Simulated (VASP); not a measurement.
# Cu (Im-3m) in VASP: a series of runs, part 2 of 2

VASP 6.6.1. Earlier steps stand in the parts before.

## 3. Single point, PBEsol

This run uses another cell than the first one, of 22.66 Å³/atom, 1.997 times its volume.

The input, INCAR:

```
SYSTEM = Cu
  ALGO = Normal
  EDIFF = 1E-6
  ENCUT = 520
  GGA = PS
  ISIF = 2
  ISMEAR = 0
  LASPH = .TRUE.
  LCHARG = .TRUE.
  LELF = .TRUE.
  LREAL = .FALSE.
  LVHAR = .TRUE.
  LWAVE = .FALSE.
  NBANDS = 12
  NELM = 80
  PREC = Accurate
  SIGMA = 0.1
```

The input, KPOINTS:

```
k-points
0
G
  8 8 8
  0 0 0
```

The input, POSCAR:

```
Cu
1.0
   -1.7826234202      1.7826234202      1.7826234202
    1.7826234202     -1.7826234202      1.7826234202
    1.7826234202      1.7826234202     -1.7826234202
Cu
1
Direct
    0.0000000000      0.0000000000      0.0000000000
```

Potentials or basis: VASP PAW PBE potentials, release 64 (Cu).

On the command line:

```bash
$ cat potpaw_PBE.64/Cu/POTCAR > POTCAR
$ mpirun -np 1 vasp_std > vasp.out
```

OUTCAR:

```text
SYSTEM = Cu
   EDIFF = 1E-6
   ENCUT = 520
   GGA = PS
   ISIF = 2
   ISMEAR = 0
   LASPH = .TRUE.
   LREAL = .FALSE.
   NELM = 80
   PREC = Accurate

 ion  position               nearest neighbor table
   1  0.000  0.000  0.000-

  LATTYP: Found a body centered cubic cell.
 ALAT       =     3.5652468404

  Lattice vectors:

 A1 = (  -1.7826234202,   1.7826234202,   1.7826234202)
 A2 = (   1.7826234202,  -1.7826234202,   1.7826234202)
[... 530 lines left out ...]
      3       0.0641      2.00000
      4       0.1744      2.00000
      5       0.4235      2.00000
      6       1.8091      0.40720
      7       7.6152      0.00000
      8       9.8211      0.00000
      9      11.6351      0.00000
     10      14.1197      0.00000
     11      19.7440      0.00000
     12      22.4924      0.00000

 [... further k-points ...]
[... 5 lines left out ...]
  --------------------------------------------------------------------------------------
  -------------------------------------------------------------------------------------
  Total       -2.7148021     -2.7148021     -2.7148021      0.0000000      0.0000000     -0.0000000
  in kB     -191.9596439   -191.9596439   -191.9596439      0.0000000      0.0000000     -0.0000000
  external PRESSURE =    -191.9596439 kB  Pullay stress =       0.0000000 kB

 VOLUME and BASIS-vectors are now :
 -----------------------------------------------------------------------------
  energy-cutoff  :      520.00
  volume of cell :       22.66
      direct lattice vectors                 reciprocal lattice vectors
    -1.782623420  1.782623420  1.782623420     0.000000000  0.280485488  0.280485488
     1.782623420 -1.782623420  1.782623420     0.280485488  0.000000000  0.280485488
     1.782623420  1.782623420 -1.782623420     0.280485488  0.280485488  0.000000000

 POSITION                                       TOTAL-FORCE (eV/Angst)
 -----------------------------------------------------------------------------------
      0.00000      0.00000      0.00000         0.000000     -0.000000      0.000000
 -----------------------------------------------------------------------------------
    total drift:                                0.000000      0.000000      0.000000

  FREE ENERGIE OF THE ION-ELECTRON SYSTEM (eV)
  ---------------------------------------------------
  free  energy   TOTEN  =        -2.8614683840 eV

  energy  without entropy=       -2.8559613526  energy(sigma->0) =       -2.85871487
```

stdout:

```text
POSCAR found type information on POSCAR Cu
 POSCAR found :  1 types and       1 ions
 scaLAPACK will be used
 -----------------------------------------------------------------------------
|                                                                             |
|                                                                             |
|     You enforced a specific xc type in the INCAR file but a different       |
|     I HOPE YOU KNOW WHAT YOU ARE DOING!                                     |
|                                                                             |
 -----------------------------------------------------------------------------

 LDA part: xc-table for (Slater+PW92), standard interpolation
 POSCAR, INCAR and KPOINTS ok, starting setup
 FFT: planning ... GRIDC
 FFT: planning ... GRID_SOFT
 FFT: planning ... GRID
 WAVECAR not read
 entering main loop
```

Wall time 3.1 s (1 thread of Intel Xeon 6975P-C (Granite Rapids), shared host); peak memory 0.13 GiB.

What came out:

```
Free energy : -2.8615 eV
Pressure    : -19.2 GPa
```

Levels at points of the mesh, in eV from the Fermi level:
```tsv
k point	band 1	band 2	band 3	band 4	band 5	band 6	band 7	band 8	band 9	band 10
(0.00, 0.00, 0.00)	-5.58	-1.82	-1.82	-1.82	-1.44	-1.44	16.53	16.53	16.53	18.84
(0.50, 0.00, 0.00)	-2.60	-2.07	-1.47	-1.41	-1.18	0.58	1.64	10.99	12.25	14.69
(0.50, 0.50, 0.50)	-2.31	-2.31	-1.24	-1.24	-1.24	5.73	5.73	5.73	7.02	9.55
```

Caveat: the PAW data sets were made with another functional, which shifts forces and pressure a little.

## 4. Single point, PBEsol

The input, INCAR:

```
  ALGO = Normal
  EDIFF = 1E-7
  ENCUT = 520
  GGA = PS
  ISIF = 2
  ISMEAR = 0
  LASPH = True
  LCHARG = False
  LREAL = False
  LWAVE = False
  NBANDS = 12
  NELM = 60
  PREC = Accurate
  SIGMA = 0.1
```

The input, KPOINTS:

```
k-points
0
Gamma
  20 20 20
```

The input, POSCAR:

```
Cu
1.0
   -1.4156330476      1.4156330476      1.4156330476
    1.4156330476     -1.4156330476      1.4156330476
    1.4156330476      1.4156330476     -1.4156330476
Cu
1
Direct
    0.0000000000      0.0000000000      0.0000000000
```

On the command line:

```bash
$ cat potpaw_PBE.64/Cu/POTCAR > POTCAR
$ mpirun -np 1 vasp_std > vasp.out
```

Run time: 11 s. Hardware: 1 thread of Intel Xeon 6975P-C (Granite Rapids), shared host; peak memory 0.14 GiB.

The run converged. Its results:

```yaml
Free_energy: -4.2681 eV
Pressure: 0.8 GPa
```

Levels at points of the mesh, in eV from the Fermi level:
```csv
k point,band 2,band 3,band 4,band 5,band 6,band 7,band 8,band 9
"(0.00, 0.00, 0.00)",-3.24,-3.24,-3.24,-2.15,-2.15,25.43,25.43,25.43
"(0.50, 0.00, 0.00)",-4.00,-2.20,-2.04,-1.38,-0.73,4.55,17.80,18.00
"(0.50, 0.50, 0.50)",-4.86,-1.56,-1.56,-1.56,8.33,8.33,8.33,13.89
```

Caveat: the PAW data sets were made with another functional, which shifts forces and pressure a little.

## 5. Relaxation of cell and atoms, PBEsol

The input, INCAR:

```
PREC     = Accurate       # precision mode
ENCUT    = 600            # plane-wave cutoff, eV
EDIFF    = 1E-6           # SCF threshold, eV
ISMEAR   = 0              # smearing method
SIGMA    = 0.1            # smearing width, eV
LREAL    = False          # projectors in reciprocal space
LASPH    = True           # aspherical terms in the spheres
NELM     = 100            # most SCF steps
ALGO     = Normal         # electronic algorithm
ISIF     = 3              # what is computed and relaxed
LWAVE    = False          # write WAVECAR
LCHARG   = False          # write CHGCAR
GGA      = PS             # functional
IBRION   = 2              # ionic algorithm
NSW      = 80             # ionic steps
EDIFFG   = -0.01          # ionic threshold
```

The input, KPOINTS:

```
regular mesh
0
Gamma
  20 20 20
```

The input, POSCAR:

```
Cu
1.0
   -1.4154855006      1.4154855006      1.4154855006
    1.4154855006     -1.4154855006      1.4154855006
    1.4154855006      1.4154855006     -1.4154855006
Cu
1
Direct
    0.0000000000      0.0000000000      0.0000000000
```

On the command line:

```bash
$ cat potpaw_PBE.64/Cu/POTCAR > POTCAR
$ mpirun -np 1 vasp_std > vasp.out
```

It took 22 s on 1 thread of Intel Xeon 6975P-C (Granite Rapids), shared host; peak memory 0.15 GiB.

It converged, with:

- Free energy: -4.2684 eV
- Relaxed volume: 11.41 Å³/atom
- Relaxed cell: a = 2.456 Å, b = 2.456 Å, c = 2.456 Å, α = 109.47°, β = 109.47°, γ = 109.47°
- Space group after relaxing (to 0.05 Å): Im-3m (No. 229)
- Energy gained by relaxing: 0.2 meV/atom
- Ionic steps: 3
- Pressure after relaxing: 0.0 GPa

Step by step:
| step | energy change (eV) | largest force (eV/Å) | pressure (GPa) | volume (Å³) |
| --- | --- | --- | --- | --- |
| 1 | 0.0000 | 0.0000 | 0.96 | 11.34 |
| 2 | -0.0001 | 0.0000 | -0.68 | 11.46 |
| 3 | -0.0002 | 0.0000 | -0.01 | 11.41 |

Final structure:
```
CELL_PARAMETERS angstrom
-1.41813 1.41813 1.41813
1.41813 -1.41813 1.41813
1.41813 1.41813 -1.41813
ATOMIC_POSITIONS crystal
Cu 0.00000 0.00000 0.00000
```

Levels at points of the mesh, in eV from the Fermi level:
```csv
k point,band 3,band 4,band 5,band 6,band 7,band 8
"(0.00, 0.00, 0.00)",-3.22,-3.22,-2.14,-2.14,25.38,25.38
"(0.50, 0.00, 0.00)",-2.19,-2.03,-1.37,-0.71,4.52,17.76
"(0.50, 0.50, 0.50)",-1.55,-1.55,-1.55,8.31,8.31,8.31
```

Caveat: the PAW data sets were made with another functional, which shifts forces and pressure a little. Zero-point motion and thermal expansion aren't in these numbers.

## 6. Summary

| task | cell | k mesh | cutoff (eV) | gap on the mesh (eV) | pressure (GPa) |
| --- | --- | --- | --- | --- | --- |
| single point | a = 2.452 Å, angles 109.5°, 1 atom | 8 × 8 × 8 | 520 | none | 1.0 |
| single point | a = 3.088 Å, angles 109.5°, 1 atom | 8 × 8 × 8 | 520 | none | -19.2 |
| single point | a = 2.452 Å, angles 109.5°, 1 atom | 20 × 20 × 20 | 520 | none | 0.8 |
| relaxation of cell and atoms | relaxed from a = 2.452 Å, angles 109.5°, 1 atom | 20 × 20 × 20 | 600 | none | 0.0 |

Alike in all rows: level PBEsol; potentials or basis VASP PAW PBE potentials, release 64 (Cu); no spin polarisation; smearing gaussian 0.1 eV.

Caveats: some runs use coarse meshes; the PAW data sets were made with another functional, which shifts forces and pressure a little.

Total energies depend on the potentials used, so only differences within one code and one set of settings carry meaning.
